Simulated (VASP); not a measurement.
# Ni (Fm-3m) in VASP: notebook

Ni is run at these levels: r2SCAN; tasks: single point.

Everything below comes from runs of VASP 6.6.1. Logs are shortened: lines on timing, memory, paths and dates and some standing lists are left out, and cuts for length are marked.

### 1 The cell of the first run

It takes space group Fm-3m (No. 225, cubic). The conventional cell has a = 3.466 Å, b = 3.466 Å, c = 3.466 Å, α = 90.00°, β = 90.00°, γ = 90.00°. Ni (site symmetry m-3m) has 12 Ni at 2.45 Å within 3.2 Å.

### 2 Single point, r2SCAN

POSCAR

```
Ni
1.0
    0.0000000000      1.7330608651      1.7330608651
    1.7330608651      0.0000000000      1.7330608651
    1.7330608651      1.7330608651      0.0000000000
Ni
1
Direct
    0.0000000000      0.0000000000      0.0000000000
```

INCAR.step1

```
PREC = Accurate
ENCUT = 520
ISMEAR = 0
SIGMA = 0.01
LREAL = False
LASPH = True
NELM = 100
NBANDS = 11
GGA = PE
ALGO = Normal
EDIFF = 1E-4
LWAVE = True
LCHARG = False
```

INCAR.step2

```
PREC = Accurate
ENCUT = 520
EDIFF = 1E-7
ISMEAR = 0
SIGMA = 0.01
LREAL = False
LASPH = True
NELM = 100
ALGO = Normal
ISIF = 2
LWAVE = False
LCHARG = True
METAGGA = R2SCAN
LMIXTAU = True
LELF = True
LVHAR = True
NBANDS = 11
ISTART = 1
```

KPOINTS

```
regular mesh
0
Gamma
  15 15 15
```

Potentials or basis: VASP PAW PBE potentials, release 64 (Ni).

Launch:

```
> cat potpaw_PBE.64/Ni/POTCAR > POTCAR
> cp INCAR.step1 INCAR
> mpirun -np 1 vasp_std > vasp.out
> cp INCAR.step2 INCAR
> mpirun -np 1 vasp_std > vasp.out
```

OUTCAR:

```text
PREC = Accurate
   ENCUT = 520
   EDIFF = 1E-7
   ISMEAR = 0
   LREAL = False
   LASPH = True
   NELM = 100
   ISIF = 2
   METAGGA = R2SCAN
   ISTART = 1

 ion  position               nearest neighbor table
   1  0.000  0.000  0.000-

  LATTYP: Found a face centered cubic cell.
 ALAT       =     3.4661217302

  Lattice vectors:

 A1 = (   0.0000000000,   1.7330608651,   1.7330608651)
 A2 = (   1.7330608651,   0.0000000000,   1.7330608651)
 A3 = (   1.7330608651,   1.7330608651,   0.0000000000)

Analysis of symmetry for initial positions (statically):
=====================================================================
 Subroutine PRICEL returns:
 Original cell was already a primitive cell.

 Routine SETGRP: Setting up the symmetry group for a
 face centered cubic supercell.

 Subroutine GETGRP returns: Found 48 space group operations
 (whereof 48 operations were pure point group operations)
 out of a pool of 48 trial point group operations.

The static configuration has the point symmetry O_h .

Analysis of symmetry for dynamics (positions and initial velocities):
=====================================================================
 Subroutine PRICEL returns:
 Original cell was already a primitive cell.

 Routine SETGRP: Setting up the symmetry group for a
 face centered cubic supercell.

 Subroutine GETGRP returns: Found 48 space group operations
 (whereof 48 operations were pure point group operations)
 out of a pool of 48 trial point group operations.

The dynamic configuration has the point symmetry O_h .

 Subroutine INISYM returns: Found 48 space group operations
 (whereof 48 operations are pure point group operations),
 and found     1 'primitive' translations

----------------------------------------------------------------------------------------

                                     Primitive cell

  volume of cell :      10.4105

  direct lattice vectors                    reciprocal lattice vectors
     0.000000000  1.733060865  1.733060865    -0.288506890  0.288506890  0.288506890
     1.733060865  0.000000000  1.733060865     0.288506890 -0.288506890  0.288506890
     1.733060865  1.733060865  0.000000000     0.288506890  0.288506890 -0.288506890

  length of vectors
     2.450918180  2.450918180  2.450918180     0.499708591  0.499708591  0.499708591

  position of ions in fractional coordinates (direct lattice)
     0.000000000  0.000000000  0.000000000

  ion indices of the primitive-cell ions
   primitive index   ion index
                 1           1

----------------------------------------------------------------------------------------

 KPOINTS: regular mesh

Automatic generation of k-mesh.
 Grid dimensions read from file:
 generate k-points for:   15   15   15

 Generating k-lattice:

  Cartesian coordinates                     Fractional coordinates (reciprocal lattice)
    -0.019233793  0.019233793  0.019233793     0.066666667  0.000000000  0.000000000
     0.019233793 -0.019233793  0.019233793     0.000000000  0.066666667  0.000000000
     0.019233793  0.019233793 -0.019233793     0.000000000  0.000000000  0.066666667

  Length of vectors
     0.033313906  0.033313906  0.033313906

  Shift w.r.t. Gamma in fractional coordinates (k-lattice)
     0.000000000  0.000000000  0.000000000

 Subroutine IBZKPT returns following result:
 ===========================================

 Found    120 irreducible k-points:

 Following reciprocal coordinates:
            Coordinates               Weight
  0.000000  0.000000  0.000000      1.000000
  0.066667  0.000000  0.000000      8.000000
  0.133333  0.000000  0.000000      8.000000
  0.200000  0.000000  0.000000      8.000000
  0.266667  0.000000  0.000000      8.000000
  0.333333  0.000000  0.000000      8.000000
[... 16 lines left out ...]
  0.133333  0.133333  0.000000      6.000000
  0.200000  0.133333  0.000000     24.000000
 [... further k-points ...]
   k-points           NKPTS =    120   k-points in BZ     NKDIM =    120   number of bands    NBANDS=     11
   number of dos      NEDOS =    301   number of ions     NIONS =      1
   total plane-waves  NPLWV =   5832
   dimension x,y,z NGX =    18 NGY =   18 NGZ =   18
   dimension x,y,z NGXF=    36 NGYF=   36 NGZF=   36
   ions per type =               1
   NGX,Y,Z   is equivalent  to a cutoff of  12.21, 12.21, 12.21 a.u.
   NGXF,Y,Z  is equivalent  to a cutoff of  24.42, 24.42, 24.42 a.u.
 SYSTEM =  unknown system
   PREC   = accura    normal or accurate (medium, high low for compatibility)
   ISTART =      1    job   : 0-new  1-cont  2-samecut
   ICHARG =      0    charge: 1-file 2-atom 10-const
   ISPIN  =      1    spin polarized calculation?
   LNONCOLLINEAR =      F non collinear calculations
   LSORBIT =      F    spin-orbit coupling
   LASPH  =      T    aspherical Exc in radial PAW
   ENCUT  =  520.0 eV  38.22 Ry    6.18 a.u.   4.56  4.56  4.56*2*pi/ulx,y,z
   NELM   =    100;   NELMIN=  2; NELMDL=  0     # of ELM steps
   EDIFF  = 0.1E-06   stopping-criterion for ELM
   LREAL  =      F    real-space projection
   EDIFFG = 0.1E-05   stopping-criterion for IOM
   NSW    =      0    number of steps for IOM
   IBRION =     -1    ionic relax: 0-MD 1-quasi-New 2-CG
   NFREE  =      0    steps in history (QN), initial steepest desc. (CG)
   ISIF   =      2    stress and relaxation
   ISYM   =      2    0-nonsym 1-usesym 2-fastsym
   POTIM  = 0.5000    time-step for ionic-motion
   TEBEG  =    0.0;   TEEND  =   0.0 temperature during run
   PSTRESS=    0.0 pullay stress
   NELECT =      10.0000    total number of electrons
   NUPDOWN=      -1.0000    fix difference up-down
   EMIN   =  10.00;   EMAX   =-10.00  energy-range for DOS
   EFERMI =   0.00;   METHOD = LEGACY
   ISMEAR =     0;   SIGMA  =   0.01  broadening in eV -4-tet -1-fermi 0-gaus
   EFERMI_NEDOS =   21; number of points for ismear=-14 and -15
   IALGO  =     38    algorithm
   IMIX   =      4    mixing-type and parameters
     AMIX     =   0.40;   BMIX     =  1.00
     AMIX_MAG =   1.60;   BMIX_MAG =  1.00
  volume/ion in A,a.u.               =      10.41        70.25
  Fermi-wavevector in a.u.,A,eV,Ry     =   1.615292  3.052459 35.499885  2.609168
  Thomas-Fermi vector in A             =   2.710063
   LORBIT       =      0    0 simple, 1 ext, 2 COOP (PROOUT), +10 PAW based schemes
   METAGGA = R2SCAN    functional components
   LHFCALC =     F    Hartree Fock is set to
   AEXX    =    0.0000 exact exchange contribution
   IVDW    =     0    specifies the selected vdW correction
   LEPSILON=     F    determine dielectric tensor
   LRPA    =     F    only Hartree local field effects (RPA)
 non-spin polarized calculation
 Gauss-broadening in eV      SIGMA  =   0.01
  energy-cutoff  :      520.00
  volume of cell :       10.41
 maximum number of plane-waves:       295
   NGX =  9   NGY =  9   NGZ =  9

 number of electron       9.9999995 magnetization

 Free energy of the ion-electron system (eV)
  ---------------------------------------------------
  ext. energy  EPLUGINS =         0.00000000
  ---------------------------------------------------
  free energy    TOTEN  =       -11.82955210 eV

  energy without entropy =      -11.82931585  energy(sigma->0) =      -11.82943397

 E-fermi :   9.5803     XC(G=0): -14.6564

 val. band max:        9.5793394623   @ k =  -0.4667   0.2000   0.0000
 cond. band min:       9.5958170204   @ k =   0.4667   0.1333   0.0000
 fundamental gap:      0.0164775581
 Fermi energy:         9.5802724849

 k-point     1 :       0.0000    0.0000    0.0000
  band No.  band energies     occupation
      1       0.1303      2.00000
      2       7.6118      2.00000
      3       7.6119      2.00000
      4       7.6119      2.00000
      5       8.7223      2.00000
      6       8.7223      2.00000
      7      34.7573      0.00000
      8      39.4308      0.00000
      9      39.4308      0.00000
     10      39.4309      0.00000
     11      42.3353      0.00000

 k-point     2 :       0.0667    0.0000    0.0000
  band No.  band energies     occupation
      1       0.3171      2.00000
      2       7.5584      2.00000
      3       7.6546      2.00000
      4       7.6547      2.00000
      5       8.7040      2.00000
      6       8.7040      2.00000
      7      34.1916      0.00000
      8      37.2928      0.00000
      9      38.9881      0.00000
     10      38.9883      0.00000
     11      42.9766      0.00000

 k-point     3 :       0.1333    0.0000    0.0000
  band No.  band energies     occupation
      1       0.8654      2.00000
      2       7.4189      2.00000
      3       7.7553      2.00000
      4       7.7553      2.00000
      5       8.6764      2.00000
      6       8.6765      2.00000
      7      31.5638      0.00000
      8      35.9929      0.00000
      9      38.2237      0.00000
     10      38.2238      0.00000
     11      43.5989      0.00000

 k-point     4 :       0.2000    0.0000    0.0000
  band No.  band energies     occupation
      1       1.7327      2.00000
      2       7.2564      2.00000
      3       7.8253      2.00000
      4       7.8253      2.00000
      5       8.7240      2.00000
      6       8.7240      2.00000
      7      28.0133      0.00000
      8      35.4397      0.00000
      9      37.5509      0.00000
     10      37.5510      0.00000
     11      43.7388      0.00000
[... 239 lines left out ...]
 k-point    22 :      -0.0667    0.0667    0.0000
  band No.  band energies     occupation
      1       0.6243      2.00000
      2       7.4627      2.00000
      3       7.7176      2.00000
      4       7.7342      2.00000
      5       8.6160      2.00000
      6       8.7451      2.00000
      7      33.2683      0.00000
      8      35.2393      0.00000
      9      37.9572      0.00000
     10      40.0977      0.00000
     11      42.5029      0.00000

 k-point    23 :       0.1333    0.1333    0.0000
  band No.  band energies     occupation
      1       1.1055      2.00000
      2       7.2476      2.00000
      3       7.8951      2.00000
      4       7.8951      2.00000
      5       8.4075      2.00000
      6       8.8481      2.00000
      7      33.3404      0.00000
      8      34.9702      0.00000
      9      34.9703      0.00000
     10      36.0030      0.00000
     11      43.6490      0.00000

 k-point    24 :       0.2000    0.1333    0.0000
  band No.  band energies     occupation
      1       1.7410      2.00000
      2       7.0672      2.00000
      3       7.9752      2.00000
      4       8.0291      2.00000
      5       8.3623      2.00000
      6       8.9211      2.00000
      7      30.8651      0.00000
      8      33.7914      0.00000
      9      33.8990      0.00000
     10      36.4333      0.00000
     11      41.8500      0.00000

 [... further k-points ...]
[... 5 lines left out ...]
  --------------------------------------------------------------------------------------
  -------------------------------------------------------------------------------------
  Total       -0.0093742     -0.0093742     -0.0093742      0.0000000      0.0000000      0.0000000
  in kB       -1.4426926     -1.4426926     -1.4426926      0.0000000      0.0000000      0.0000000
  external PRESSURE =      -1.4426926 kB  Pullay stress =       0.0000000 kB

 VOLUME and BASIS-vectors are now :
 -----------------------------------------------------------------------------
  energy-cutoff  :      520.00
  volume of cell :       10.41
      direct lattice vectors                 reciprocal lattice vectors
     0.000000000  1.733060865  1.733060865    -0.288506890  0.288506890  0.288506890
     1.733060865  0.000000000  1.733060865     0.288506890 -0.288506890  0.288506890
     1.733060865  1.733060865  0.000000000     0.288506890  0.288506890 -0.288506890

 POSITION                                       TOTAL-FORCE (eV/Angst)
 -----------------------------------------------------------------------------------
      0.00000      0.00000      0.00000         0.000000      0.000000      0.000000
 -----------------------------------------------------------------------------------
    total drift:                                0.000000     -0.000000      0.000000

  FREE ENERGIE OF THE ION-ELECTRON SYSTEM (eV)
  ---------------------------------------------------
  free  energy   TOTEN  =       -11.8295520971 eV

  energy  without entropy=      -11.8293158465  energy(sigma->0) =      -11.82943397
```

Run time: 32 s. Hardware: 1 thread of Intel Xeon 6975P-C (Granite Rapids), shared host; peak memory 0.12 GiB.

Results:

| Item | Value |
| --- | --- |
| Free energy | -11.8296 eV |
| Pressure | -0.1 GPa |
| Band gap on the k mesh | zero (bands 5 and 6 overlap by 1.12 eV) |

Caveat: the PAW data sets were made with another functional, which shifts forces and pressure a little; the run has no spin polarisation. Spin polarisation is off, so any magnetic state and its effect on volume and gap are missing.

[end of part 1 of 2]
